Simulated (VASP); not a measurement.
# LiMo3O4 (P-43m) in VASP: a series of runs, part 2 of 2

VASP 6.6.1. The steps go on from the part before.

## Step 3: Single point, PBE, collinear spin

INCAR reads:

```
SYSTEM = LiMo3O4
PREC     = Accurate       ! precision mode
ENCUT    = 520            ! plane-wave cutoff, eV
EDIFF    = 1E-6           ! SCF threshold, eV
ISMEAR   = 0              ! smearing method
SIGMA    = 0.1            ! smearing width, eV
LREAL    = .False.        ! projectors in reciprocal space
LASPH    = .True.         ! aspherical terms in the spheres
NELM     = 150            ! most SCF steps
ALGO     = Normal         ! electronic algorithm
ISIF     = 2              ! what is computed and relaxed
LWAVE    = .False.        ! write WAVECAR
LCHARG   = .False.        ! write CHGCAR
ISPIN    = 2              ! spin polarisation
MAGMOM   = 0 0.21 0.21 0.21 0 0 0 0 ! initial moments
LORBIT   = 11             ! projections on sites
LMAXMIX  = 4              ! l up to which the mixer works
GGA      = PE             ! functional
NBANDS   = 48             ! bands
```

KPOINTS reads:

```
regular mesh
0
Gamma
  4 4 4
  0 0 0
```

POSCAR reads:

```
LiMo3O4
1.0
    4.5232487266      0.0000000000      0.0000000000
    0.0000000000      4.5232487266      0.0000000000
    0.0000000000      0.0000000000      4.5232487266
Li Mo O
1 3 4
Direct
    0.0000000000      0.0000000000      0.0000000000
    0.5000000000      0.0000000000      0.0000000000
    0.0000000000      0.5000000000      0.0000000000
    0.0000000000      0.0000000000      0.5000000000
    0.2839029676      0.2839029676      0.2839029676
    0.2839029676      0.7160970324      0.7160970324
    0.7160970324      0.7160970324      0.2839029676
    0.7160970324      0.2839029676      0.7160970324
```

Potentials or basis: VASP PAW PBE potentials, release 64 (Li_sv, Mo_sv, O).

On the command line:

```bash
cat potpaw_PBE.64/Li_sv/POTCAR potpaw_PBE.64/Mo_sv/POTCAR potpaw_PBE.64/O/POTCAR > POTCAR
mpirun -np 1 vasp_std > vasp.out
```

OUTCAR:

```text
SYSTEM = LiMo3O4
   PREC = Accurate
   ENCUT = 520
   EDIFF = 1E-6
   ISMEAR = 0
   LREAL = .False.
   LASPH = .True.
   NELM = 150
   ISIF = 2
   ISPIN = 2
   LORBIT = 11
   GGA = PE

 ion  position               nearest neighbor table
   1  0.000  0.000  0.000-   5 2.22   6 2.22   7 2.22   8 2.22   3 2.26   4 2.26   2 2.26   4 2.26
                             3 2.26   2 2.26
   2  0.500  0.000  0.000-   5 2.06   6 2.06   7 2.06   8 2.06   1 2.26   1 2.26   4 3.20   4 3.20
                             3 3.20   3 3.20   3 3.20   4 3.20   4 3.20   3 3.20
   3  0.000  0.500  0.000-   5 2.06   6 2.06   7 2.06   8 2.06   1 2.26   1 2.26   4 3.20   4 3.20
                             2 3.20   2 3.20   4 3.20   4 3.20   2 3.20   2 3.20
   4  0.000  0.000  0.500-   5 2.06   6 2.06   7 2.06   8 2.06   1 2.26   1 2.26   3 3.20   2 3.20
                             2 3.20   3 3.20   3 3.20   3 3.20   2 3.20   2 3.20
   5  0.284  0.284  0.284-   2 2.06   3 2.06   4 2.06   1 2.22
   6  0.284  0.716  0.716-   2 2.06   3 2.06   4 2.06   1 2.22
   7  0.716  0.716  0.284-   2 2.06   3 2.06   4 2.06   1 2.22
   8  0.716  0.284  0.716-   2 2.06   3 2.06   4 2.06   1 2.22

  LATTYP: Found a simple cubic cell.
 ALAT       =     4.5232487266

  Lattice vectors:

 A1 = (   4.5232487266,   0.0000000000,   0.0000000000)
 A2 = (   0.0000000000,   4.5232487266,   0.0000000000)
 A3 = (   0.0000000000,   0.0000000000,   4.5232487266)

Analysis of symmetry for initial positions (statically):
=====================================================================
 Subroutine PRICEL returns:
 Original cell was already a primitive cell.

 Routine SETGRP: Setting up the symmetry group for a
 simple cubic supercell.

 Subroutine GETGRP returns: Found 24 space group operations
 (whereof 24 operations were pure point group operations)
 out of a pool of 48 trial point group operations.

The static configuration has the point symmetry T_d .

Analysis of symmetry for dynamics (positions and initial velocities):
=====================================================================
 Subroutine PRICEL returns:
 Original cell was already a primitive cell.

 Routine SETGRP: Setting up the symmetry group for a
 simple cubic supercell.

 Subroutine GETGRP returns: Found 24 space group operations
 (whereof 24 operations were pure point group operations)
 out of a pool of 48 trial point group operations.

The dynamic configuration has the point symmetry T_d .

Analysis of structural, dynamic, and magnetic symmetry:
=====================================================================
 Subroutine PRICEL returns:
 Original cell was already a primitive cell.

 Routine SETGRP: Setting up the symmetry group for a
 simple cubic supercell.

 Subroutine GETGRP returns: Found 24 space group operations
 (whereof 24 operations were pure point group operations)
 out of a pool of 48 trial point group operations.

The overall configuration has the point symmetry T_d .

 Subroutine INISYM returns: Found 24 space group operations
 (whereof 24 operations are pure point group operations),
 and found     1 'primitive' translations

----------------------------------------------------------------------------------------

                                     Primitive cell

  volume of cell :      92.5447

  direct lattice vectors                    reciprocal lattice vectors
     4.523248727  0.000000000  0.000000000     0.221080038  0.000000000  0.000000000
[... 100 lines left out ...]
   IALGO  =     38    algorithm
   IMIX   =      4    mixing-type and parameters
     AMIX     =   0.40;   BMIX     =  1.00
     AMIX_MAG =   1.60;   BMIX_MAG =  1.00
  volume/ion in A,a.u.               =      11.57        78.07
  Fermi-wavevector in a.u.,A,eV,Ry     =   1.484479  2.805259 29.982858  2.203678
  Thomas-Fermi vector in A             =   2.598011
   LORBIT       =     11    0 simple, 1 ext, 2 COOP (PROOUT), +10 PAW based schemes
   GGA     = PE    functional components
   LHFCALC =     F    Hartree Fock is set to
   AEXX    =    0.0000 exact exchange contribution
   IVDW    =     0    specifies the selected vdW correction
   LEPSILON=     F    determine dielectric tensor
   LRPA    =     F    only Hartree local field effects (RPA)
 spin polarized calculation
 Gauss-broadening in eV      SIGMA  =   0.10
  energy-cutoff  :      520.00
  volume of cell :       92.54
 maximum number of plane-waves:      2517
 NGX is ok and might be reduce to    36

 number of electron      69.0000036 magnetization      -0.0008968

 number of electron      69.0000036 magnetization       0.0000634

 Free energy of the ion-electron system (eV)
  ---------------------------------------------------
  ext. energy  EPLUGINS =         0.00000000
  ---------------------------------------------------
  free energy    TOTEN  =       -59.69993566 eV

  energy without entropy =      -59.68403476  energy(sigma->0) =      -59.69198521

 E-fermi :   8.1595     XC(G=0): -11.7641

 val. band max:        8.0968202323   @ k =   0.5000   0.0000   0.0000
 cond. band min:       8.2301814065   @ k =   0.5000   0.2500   0.2500
 fundamental gap:      0.1333611742
 Fermi energy:         8.1595198489

 spin component 1

 k-point     1 :       0.0000    0.0000    0.0000
  band No.  band energies     occupation
      1     -53.6532      1.00000
      2     -53.5945      1.00000
      3     -53.5945      1.00000
      4     -37.6979      1.00000
      5     -27.9880      1.00000
      6     -27.9880      1.00000
[... 479 lines left out ...]
     45      14.0952      0.00000
     46      14.2556      0.00000
 Fermi energy:         8.1595198489

 spin component 2

 k-point     1 :       0.0000    0.0000    0.0000
  band No.  band energies     occupation
      1     -53.6532      1.00000
      2     -53.5945      1.00000
      3     -53.5945      1.00000
      4     -37.6978      1.00000
      5     -27.9880      1.00000
      6     -27.9880      1.00000
[... 479 lines left out ...]
     45      14.0951      0.00000
     46      14.2556      0.00000
 [bands above 46 left out]

------------------------ aborting loop because EDIFF is reached ----------------------------------------

  FORCE on cell =-STRESS in cart. coord.  units (eV):
  Direction    XX          YY          ZZ          XY          YZ          ZX
  --------------------------------------------------------------------------------------
  -------------------------------------------------------------------------------------
  Total        0.4115530      0.4115530      0.4115530     -0.0000000     -0.0000000     -0.0000000
  in kB        7.1250008      7.1250008      7.1250008     -0.0000000     -0.0000000     -0.0000000
  external PRESSURE =       7.1250008 kB  Pullay stress =       0.0000000 kB

 VOLUME and BASIS-vectors are now :
 -----------------------------------------------------------------------------
  energy-cutoff  :      520.00
  volume of cell :       92.54
      direct lattice vectors                 reciprocal lattice vectors
     4.523248727  0.000000000  0.000000000     0.221080038  0.000000000  0.000000000
     0.000000000  4.523248727  0.000000000     0.000000000  0.221080038  0.000000000
     0.000000000  0.000000000  4.523248727     0.000000000  0.000000000  0.221080038

 POSITION                                       TOTAL-FORCE (eV/Angst)
 -----------------------------------------------------------------------------------
      0.00000      0.00000      0.00000         0.000000     -0.000000      0.000000
      2.26162      0.00000      0.00000         0.000000     -0.000000     -0.000000
      0.00000      2.26162      0.00000        -0.000000     -0.000000      0.000000
      0.00000      0.00000      2.26162         0.000000     -0.000000     -0.000000
      1.28416      1.28416      1.28416         0.022258      0.022258      0.022258
      1.28416      3.23908      3.23908         0.022258     -0.022258     -0.022258
      3.23908      3.23908      1.28416        -0.022258     -0.022258      0.022258
      3.23908      1.28416      3.23908        -0.022258      0.022258     -0.022258
 -----------------------------------------------------------------------------------
    total drift:                                0.000000      0.000000     -0.000000

  FREE ENERGIE OF THE ION-ELECTRON SYSTEM (eV)
  ---------------------------------------------------
  free  energy   TOTEN  =       -59.6999356569 eV

  energy  without entropy=      -59.6840347557  energy(sigma->0) =      -59.69198521

 total charge

# of ion       s       p       d       tot
------------------------------------------
    1        2.097   0.265   0.000   2.362
    2        2.255   6.186   3.912  12.353
    3        2.255   6.186   3.912  12.353
    4        2.255   6.186   3.912  12.353
    5        1.577   3.384   0.000   4.962
    6        1.577   3.384   0.000   4.962
    7        1.577   3.384   0.000   4.962
    8        1.577   3.384   0.000   4.962
--------------------------------------------------
tot         15.172  32.360  11.737  59.268

 magnetization (x)

# of ion       s       p       d       tot
------------------------------------------
    1       -0.000   0.000   0.000   0.000
    2        0.000  -0.000   0.000   0.000
    3        0.000  -0.000   0.000   0.000
    4        0.000  -0.000   0.000   0.000
    5        0.000   0.000   0.000   0.000
    6        0.000   0.000   0.000   0.000
    7        0.000   0.000   0.000   0.000
    8        0.000   0.000   0.000   0.000
--------------------------------------------------
tot          0.000   0.000   0.000   0.000
```

Run time: 50 s. Hardware: 1 thread of Intel Xeon 6975P-C (Granite Rapids), shared host; peak memory 0.27 GiB.

What came out:

* Free energy: -59.6999 eV
* Largest force: 0.039 eV/Å
* Net moment: 0.00 μB per cell
* Valence electrons inside the program's atomic spheres: Li 2.36; Mo 12.35; O 4.96

Forces in eV/Å, atoms in the order of the input:
```
Li   0.000  0.000  0.000
Mo   0.000  0.000  0.000
Mo   0.000  0.000  0.000
Mo   0.000  0.000  0.000
O    0.022  0.022  0.022
O    0.022 -0.022 -0.022
O   -0.022 -0.022  0.022
O   -0.022  0.022 -0.022
```

Levels at points of the mesh, in eV from the Fermi level:
Spin up:
```tsv
k point	band 31	band 32	band 33	band 34	band 35	band 36	band 37	band 38
(0.00, 0.00, 0.00)	-1.20	-1.20	-1.20	-0.39	-0.39	0.61	1.18	1.29
(0.50, 0.00, 0.00)	-1.69	-1.69	-1.43	-0.46	-0.06	0.20	1.26	1.58
(0.50, 0.50, 0.00)	-1.68	-0.69	-0.47	-0.41	0.28	0.28	0.56	0.56
(0.50, 0.50, 0.50)	-0.57	-0.57	-0.28	0.39	0.39	0.39	0.84	0.84
```
Spin down:
| k point | band 31 | band 32 | band 33 | band 34 | band 35 | band 36 | band 37 | band 38 |
| --- | --- | --- | --- | --- | --- | --- | --- | --- |
| (0.00, 0.00, 0.00) | -1.20 | -1.20 | -1.20 | -0.39 | -0.39 | 0.61 | 1.18 | 1.29 |
| (0.50, 0.00, 0.00) | -1.69 | -1.69 | -1.43 | -0.46 | -0.06 | 0.20 | 1.26 | 1.58 |
| (0.50, 0.50, 0.00) | -1.68 | -0.69 | -0.47 | -0.41 | 0.28 | 0.28 | 0.56 | 0.56 |
| (0.50, 0.50, 0.50) | -0.57 | -0.57 | -0.28 | 0.39 | 0.39 | 0.39 | 0.84 | 0.84 |

Caveat: the cutoff is under 1.25 times the usual one of these potentials, so pressure, stress and relaxed cells hold a basis-set (Pulay) error.
